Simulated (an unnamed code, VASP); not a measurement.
**Fe: VASP beside the unnamed code**

The input INCAR:

```
  PREC = Accurate
  ENCUT = 540
  EDIFF = 1E-7
  ISMEAR = 0
  SIGMA = 0.1
  LREAL = False
  LASPH = True
  NELM = 300
  ALGO = All
  ISIF = 3
  LWAVE = False
  LCHARG = False
  ISPIN = 2
  MAGMOM = 2.97
  LORBIT = 11
  LMAXMIX = 4
  GGA = PS
  IBRION = 2
  NSW = 80
  EDIFFG = -0.01
  GGA_COMPAT = False
  NELMIN = 4
  ISEARCH = 1
  KPAR = 4
```

KPOINTS

```
regular mesh
0
Gamma
  20 20 20
```

File POSCAR:

```
Fe
1.0
    0.0000000000      1.7999525103      1.7999525103
    1.7999525103      0.0000000000      1.7999525103
    1.7999525103      1.7999525103      0.0000000000
Fe
1
Direct
    0.0000000000      0.0000000000      0.0000000000
```

Input for the unnamed code:

```yaml
crystal:
  lattice:
    - [0.0, 1.7999525103, 1.7999525103]
    - [1.7999525103, 0.0, 1.7999525103]
    - [1.7999525103, 1.7999525103, 0.0]
  atoms:
    - { symbol: Fe, position: [0.0, 0.0, 0.0], spin: 2.97 }
basis:
  ecutwfc: 420
kpoints:
  mp_grid: { grid: [20, 20, 20] }
hamiltonian:
  xc: pbesol
scf:
  occupations: { method: gaussian, width: 0.1 }
output:
  forces: true
  stress: true
  eigenvalues: true
  populations: true
magnetization:
  spin_polarized: true
relax:
  adjacent_minimum: "off"
  f_tol: 0.01
  max_steps: 60
  cell: { stress_tol: 0.1 }
```

Alike in both runs: task relaxation of cell and atoms; functional PBEsol; k mesh 20 × 20 × 20; occupations gaussian, width 0.1 eV; collinear spin.

|  | VASP | unnamed code |
| --- | --- | --- |
| version | VASP 6.6.1 | unnamed code |
| potentials or method | VASP PAW PBE potentials, release 64 (Fe) | scalar-relativistic, plane waves, PAW |
| plane-wave cutoff (eV) | 540 | 420 |
| valence electrons in the cell | 8 | 16 |

|  | VASP | unnamed code | unnamed code less VASP |
| --- | --- | --- | --- |
| gap on the k mesh at the Fermi level, each at its own relaxed structure (eV) | none | none | - |
| net moment per atom (μB) | 0.23 | 0.20 | -0.024 |
| size of the moment on the site where the two differ most (μB) | 0.22 | 0.20 | -0.019 |
| relaxed volume (Å³/atom) | 9.87 | 9.88 | +0.013 |
| relaxed length of the cell vector where the two differ most in proportion (Å) | 2.407 | 2.409 | +0.0010 |

VASP's potentials were made for PBE, not for PBEsol. Site moments also hang on the region over which each program counts them. A gap of «none» marks a metal or a gap that the smearing closes. VASP's potentials hold 8 valence electrons a cell and the unnamed code's 16, so a difference there can come from the potentials and not from the codes. The unnamed code's warnings: seeded moment not kept.

Noted on VASP's run: the volume moved by over 15 %.

Cost of the runs:

|  | VASP | unnamed code |
| --- | --- | --- |
| wall time | not given | 32 s |
| run on | 4 cores (one MPI rank each) | 1 thread |
| processor | AMD EPYC 7R13 (Zen 3) | Intel Xeon 6975P-C (Granite Rapids) |
| launch command | `mpirun -np 4 vasp_std > vasp.out` | `dft run input.yaml --threads 1 --pin off --max-ram 2560MiB --backend cpu --events-out ev --progress --plain --runs-dir out` |

Each time is that of a single run on a shared host, so it is rough. The unnamed code's time covers its whole relaxation, of 7 steps. The unnamed code was a development build. These times show the scale of the cost.
